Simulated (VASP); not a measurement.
# Cr (Im-3m) in VASP: single point with PBE

Aim: the single point of Cr with PBE.

Everything below comes from runs of VASP 6.6.1. Logs are shortened: lines on timing, memory, paths and dates and some standing lists are left out, and cuts for length are marked.

**1. The cell of the first run**

The structure is cubic, space group Im-3m (No. 229). Conventional cell: a = 2.850 Å, b = 2.850 Å, c = 2.850 Å, α = 90.00°, β = 90.00°, γ = 90.00°. Cr (site symmetry m-3m) has 14 Cr at 2.47 to 2.85 Å within 3.3 Å.

**2. Single point, PBE**

INCAR

```
PREC     = Accurate       # precision mode
ENCUT    = 500            # plane-wave cutoff, eV
EDIFF    = 1E-6           # SCF threshold, eV
ISMEAR   = 0              # smearing method
SIGMA    = 0.1            # smearing width, eV
LREAL    = F              # projectors in reciprocal space
LASPH    = T              # aspherical terms in the spheres
NELM     = 120            # most SCF steps
ALGO     = Normal         # electronic algorithm
ISIF     = 2              # what is computed and relaxed
LWAVE    = F              # write WAVECAR
LCHARG   = F              # write CHGCAR
GGA      = PE             # functional
NBANDS   = 12             # bands
GGA_COMPAT= F
```

KPOINTS

```
regular mesh
0
Gamma
  10 10 10
```

POSCAR

```
Cr
1.0
   -1.4248462187      1.4248462187      1.4248462187
    1.4248462187     -1.4248462187      1.4248462187
    1.4248462187      1.4248462187     -1.4248462187
Cr
1
Direct
    0.0000000000      0.0000000000      0.0000000000
```

Potentials or basis: VASP PAW PBE potentials, release 64 (Cr_pv).

Started as:

```console
$ cat potpaw_PBE.64/Cr_pv/POTCAR > POTCAR
$ mpirun -np 1 vasp_std > vasp.out
```

OUTCAR:

```text
PREC = Accurate
   ENCUT = 500
   EDIFF = 1E-6
   ISMEAR = 0
   LREAL = F
   LASPH = T
   NELM = 120
   ISIF = 2
   GGA = PE

 ion  position               nearest neighbor table
   1  0.000  0.000  0.000-

  LATTYP: Found a body centered cubic cell.
 ALAT       =     2.8496924374

  Lattice vectors:

 A1 = (  -1.4248462187,   1.4248462187,   1.4248462187)
 A2 = (   1.4248462187,  -1.4248462187,   1.4248462187)
 A3 = (   1.4248462187,   1.4248462187,  -1.4248462187)

Analysis of symmetry for initial positions (statically):
=====================================================================
 Subroutine PRICEL returns:
 Original cell was already a primitive cell.

 Routine SETGRP: Setting up the symmetry group for a
 body centered cubic supercell.

 Subroutine GETGRP returns: Found 48 space group operations
 (whereof 48 operations were pure point group operations)
 out of a pool of 48 trial point group operations.

The static configuration has the point symmetry O_h .

Analysis of symmetry for dynamics (positions and initial velocities):
=====================================================================
 Subroutine PRICEL returns:
 Original cell was already a primitive cell.

 Routine SETGRP: Setting up the symmetry group for a
 body centered cubic supercell.

 Subroutine GETGRP returns: Found 48 space group operations
 (whereof 48 operations were pure point group operations)
 out of a pool of 48 trial point group operations.

The dynamic configuration has the point symmetry O_h .

 Subroutine INISYM returns: Found 48 space group operations
 (whereof 48 operations are pure point group operations),
 and found     1 'primitive' translations

----------------------------------------------------------------------------------------

                                     Primitive cell

  volume of cell :      11.5708

  direct lattice vectors                    reciprocal lattice vectors
    -1.424846219  1.424846219  1.424846219     0.000000000  0.350915063  0.350915063
     1.424846219 -1.424846219  1.424846219     0.350915063  0.000000000  0.350915063
     1.424846219  1.424846219 -1.424846219     0.350915063  0.350915063  0.000000000

  length of vectors
     2.467906044  2.467906044  2.467906044     0.496268841  0.496268841  0.496268841

  position of ions in fractional coordinates (direct lattice)
     0.000000000  0.000000000  0.000000000

  ion indices of the primitive-cell ions
   primitive index   ion index
                 1           1

----------------------------------------------------------------------------------------

 KPOINTS: regular mesh

Automatic generation of k-mesh.
 Grid dimensions read from file:
 generate k-points for:   10   10   10

 Generating k-lattice:

  Cartesian coordinates                     Fractional coordinates (reciprocal lattice)
     0.000000000  0.035091506  0.035091506     0.100000000  0.000000000  0.000000000
     0.035091506  0.000000000  0.035091506     0.000000000  0.100000000  0.000000000
     0.035091506  0.035091506  0.000000000     0.000000000  0.000000000  0.100000000

  Length of vectors
     0.049626884  0.049626884  0.049626884

  Shift w.r.t. Gamma in fractional coordinates (k-lattice)
     0.000000000  0.000000000  0.000000000

 Subroutine IBZKPT returns following result:
 ===========================================

 Found     47 irreducible k-points:

 Following reciprocal coordinates:
            Coordinates               Weight
  0.000000  0.000000  0.000000      1.000000
  0.100000  0.000000  0.000000     12.000000
  0.200000  0.000000  0.000000     12.000000
  0.300000  0.000000  0.000000     12.000000
  0.400000  0.000000  0.000000     12.000000
  0.500000  0.000000  0.000000      6.000000
[... 16 lines left out ...]
  0.300000  0.300000  0.100000      8.000000
 -0.300000  0.300000  0.100000     24.000000
 [... further k-points ...]
   k-points           NKPTS =     47   k-points in BZ     NKDIM =     47   number of bands    NBANDS=     12
   number of dos      NEDOS =    301   number of ions     NIONS =      1
   total plane-waves  NPLWV =   5832
   dimension x,y,z NGX =    18 NGY =   18 NGZ =   18
   dimension x,y,z NGXF=    36 NGYF=   36 NGZF=   36
   ions per type =               1
   NGX,Y,Z   is equivalent  to a cutoff of  12.13, 12.13, 12.13 a.u.
   NGXF,Y,Z  is equivalent  to a cutoff of  24.25, 24.25, 24.25 a.u.
 SYSTEM =  unknown system
   PREC   = accura    normal or accurate (medium, high low for compatibility)
   ISTART =      0    job   : 0-new  1-cont  2-samecut
   ICHARG =      2    charge: 1-file 2-atom 10-const
   ISPIN  =      1    spin polarized calculation?
   LNONCOLLINEAR =      F non collinear calculations
   LSORBIT =      F    spin-orbit coupling
   LASPH  =      T    aspherical Exc in radial PAW
   ENCUT  =  500.0 eV  36.75 Ry    6.06 a.u.   4.50  4.50  4.50*2*pi/ulx,y,z
   NELM   =    120;   NELMIN=  2; NELMDL= -5     # of ELM steps
   EDIFF  = 0.1E-05   stopping-criterion for ELM
   LREAL  =      F    real-space projection
   EDIFFG = 0.1E-04   stopping-criterion for IOM
   NSW    =      0    number of steps for IOM
   IBRION =     -1    ionic relax: 0-MD 1-quasi-New 2-CG
   NFREE  =      0    steps in history (QN), initial steepest desc. (CG)
   ISIF   =      2    stress and relaxation
   ISYM   =      2    0-nonsym 1-usesym 2-fastsym
   POTIM  = 0.5000    time-step for ionic-motion
   TEBEG  =    0.0;   TEEND  =   0.0 temperature during run
   PSTRESS=    0.0 pullay stress
   NELECT =      12.0000    total number of electrons
   NUPDOWN=      -1.0000    fix difference up-down
   EMIN   =  10.00;   EMAX   =-10.00  energy-range for DOS
   EFERMI =   0.00;   METHOD = LEGACY
   ISMEAR =     0;   SIGMA  =   0.10  broadening in eV -4-tet -1-fermi 0-gaus
   EFERMI_NEDOS =   21; number of points for ismear=-14 and -15
   IALGO  =     38    algorithm
   IMIX   =      4    mixing-type and parameters
     AMIX     =   0.40;   BMIX     =  1.00
     AMIX_MAG =   1.60;   BMIX_MAG =  1.00
  volume/ion in A,a.u.               =      11.57        78.08
  Fermi-wavevector in a.u.,A,eV,Ry     =   1.657094  3.131454 37.361080  2.745962
  Thomas-Fermi vector in A             =   2.744906
   LORBIT       =      0    0 simple, 1 ext, 2 COOP (PROOUT), +10 PAW based schemes
   GGA     = PE    functional components
   LHFCALC =     F    Hartree Fock is set to
   AEXX    =    0.0000 exact exchange contribution
   IVDW    =     0    specifies the selected vdW correction
   LEPSILON=     F    determine dielectric tensor
   LRPA    =     F    only Hartree local field effects (RPA)
 non-spin polarized calculation
 Gauss-broadening in eV      SIGMA  =   0.10
  energy-cutoff  :      500.00
  volume of cell :       11.57
 maximum number of plane-waves:       321
 NGX is ok and might be reduce to    18

 number of electron      11.9999993 magnetization

 Free energy of the ion-electron system (eV)
  ---------------------------------------------------
  ext. energy  EPLUGINS =         0.00000000
  ---------------------------------------------------
  free energy    TOTEN  =        -9.50872574 eV

  energy without entropy =       -9.50398651  energy(sigma->0) =       -9.50635613

 E-fermi :  10.9803     XC(G=0): -13.6672

 val. band max:       10.9239531231   @ k =   0.1000   0.1000   0.0000
 cond. band min:      10.9889177210   @ k =   0.4000   0.0000   0.0000
 fundamental gap:      0.0649645978
 Fermi energy:        10.9803186548

 k-point     1 :       0.0000    0.0000    0.0000
  band No.  band energies     occupation
      1     -31.8079      2.00000
      2     -31.8079      2.00000
      3     -31.8079      2.00000
      4       3.0965      2.00000
      5      10.0192      2.00000
      6      10.0192      2.00000
      7      10.0192      2.00000
      8      12.0663      0.00000
      9      12.0663      0.00000
     10      18.0171      0.00000
     11      33.2390      0.00000
     12      33.2390      0.00000

 k-point     2 :       0.1000    0.0000    0.0000
  band No.  band energies     occupation
      1     -31.8983      2.00000
      2     -31.8357      2.00000
      3     -31.8084      2.00000
      4       3.5291      2.00000
      5       9.8547      2.00000
      6       9.9832      2.00000
      7      10.3123      2.00000
      8      11.8978      0.00000
      9      12.0792      0.00000
     10      18.0171      0.00000
     11      32.2250      0.00000
     12      33.0523      0.00000

 k-point     3 :       0.2000    0.0000    0.0000
  band No.  band energies     occupation
      1     -32.1315      2.00000
      2     -31.9080      2.00000
      3     -31.8098      2.00000
      4       4.6921      2.00000
      5       9.4439      2.00000
      6       9.7923      2.00000
      7      11.1270      0.03808
      8      11.7128      0.00000
      9      12.1308      0.00000
     10      18.0168      0.00000
     11      29.5117      0.00000
     12      31.8683      0.00000
[... 286 lines left out ...]
 k-point    23 :       0.3000    0.3000    0.1000
  band No.  band energies     occupation
      1     -32.3798      2.00000
      2     -32.3798      2.00000
      3     -31.9989      2.00000
      4       8.0246      2.00000
      5       8.8757      2.00000
      6       8.8757      2.00000
      7      12.3926      0.00000
      8      12.3926      0.00000
      9      18.0099      0.00000
     10      19.8391      0.00000
     11      19.8391      0.00000
     12      22.2886      0.00000

 k-point    24 :      -0.3000    0.3000    0.1000
  band No.  band energies     occupation
      1     -32.3993      2.00000
      2     -32.0277      2.00000
      3     -31.8778      2.00000
      4       6.3323      2.00000
      5       9.2752      2.00000
      6       9.5650      2.00000
      7      11.3530      0.00000
      8      12.1832      0.00000
      9      12.7158      0.00000
     10      18.0161      0.00000
     11      26.1418      0.00000
     12      29.9298      0.00000

 [... further k-points ...]
[... 5 lines left out ...]
  --------------------------------------------------------------------------------------
  -------------------------------------------------------------------------------------
  Total       -0.0470199     -0.0470199     -0.0470199      0.0000000     -0.0000000      0.0000000
  in kB       -6.5107063     -6.5107063     -6.5107063      0.0000000     -0.0000000      0.0000000
  external PRESSURE =      -6.5107063 kB  Pullay stress =       0.0000000 kB

 VOLUME and BASIS-vectors are now :
 -----------------------------------------------------------------------------
  energy-cutoff  :      500.00
  volume of cell :       11.57
      direct lattice vectors                 reciprocal lattice vectors
    -1.424846219  1.424846219  1.424846219     0.000000000  0.350915063  0.350915063
     1.424846219 -1.424846219  1.424846219     0.350915063  0.000000000  0.350915063
     1.424846219  1.424846219 -1.424846219     0.350915063  0.350915063  0.000000000

 POSITION                                       TOTAL-FORCE (eV/Angst)
 -----------------------------------------------------------------------------------
      0.00000      0.00000      0.00000         0.000000      0.000000      0.000000
 -----------------------------------------------------------------------------------
    total drift:                                0.000000      0.000000      0.000000

  FREE ENERGIE OF THE ION-ELECTRON SYSTEM (eV)
  ---------------------------------------------------
  free  energy   TOTEN  =        -9.5087257379 eV

  energy  without entropy=       -9.5039865133  energy(sigma->0) =       -9.50635613
```

It took 8.6 s on 1 thread of Intel Xeon (Emerald Rapids), shared host; peak memory 0.12 GiB.

What came out:

```yaml
Free_energy: -9.5087 eV
Pressure: -0.7 GPa
Band_gap_on_the_k_mesh: zero (bands 6 and 7 overlap by 3.34 eV)
```

Caveat: an empty level that is flat over the whole mesh can mark a ghost state of the potentials, or a narrow d or f band; the run has no spin polarisation. Spin polarisation is off, so any magnetic state and its effect on volume and gap are missing.

The gap in the log of VASP goes by the Fermi energy; the results here count the filled bands.